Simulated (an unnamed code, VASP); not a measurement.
One calculation of AlCu, two programs

```xyz
2
Lattice="2.9565 0.0000 0.0000 0.0000 2.9565 0.0000 0.0000 0.0000 2.9565" Properties=species:S:1:pos:R:3 pbc="T T T"
Al    0.0000    0.0000    0.0000
Cu    1.4782    1.4782    1.4782
```

Alike in both runs: functional r2SCAN; k mesh 14 × 14 × 14; occupations gaussian, width 0.1 eV; no spin polarisation.

The unnamed code relaxed the structure, and its values are those at the end. VASP's run is a single point on that final structure, the one shown.

|  | VASP | unnamed code |
| --- | --- | --- |
| version | VASP 6.6.1 | unnamed code |
| potentials or method | VASP PAW PBE potentials, release 64 (Al, Cu) | scalar-relativistic, plane waves, PAW |
| plane-wave cutoff (eV) | 520 | 500 |
| valence electrons in the cell | 14 | 22 |

```csv
,VASP,unnamed code,unnamed code less VASP
gap on the k mesh at the Fermi level (eV),none,none,-
pressure (GPa),0.1,0.0,-0.04
```

VASP's potentials were made for PBE, not for r2SCAN. A gap of «none» marks a metal or a gap that the smearing closes. VASP's potentials hold 14 valence electrons a cell and the unnamed code's 22, so a difference there can come from the potentials and not from the codes.

Run times:

|  | unnamed code | VASP |
| --- | --- | --- |
| wall time | 32 s | not given |
| run on | 1 thread | 1 core |
| processor | not recorded | AMD EPYC 9R45 (Zen 5) |
| launch command | `dft run input.yaml --threads 1 --pin off --max-ram 1331MiB --backend cpu --events-out ev --progress --plain --runs-dir out` | `mpirun -np 1 vasp_std > vasp.out` |

Each time is that of a single run on a host shared with other jobs, which can slow it. The unnamed code's time covers its whole relaxation, of 4 steps. The unnamed code was a development build.
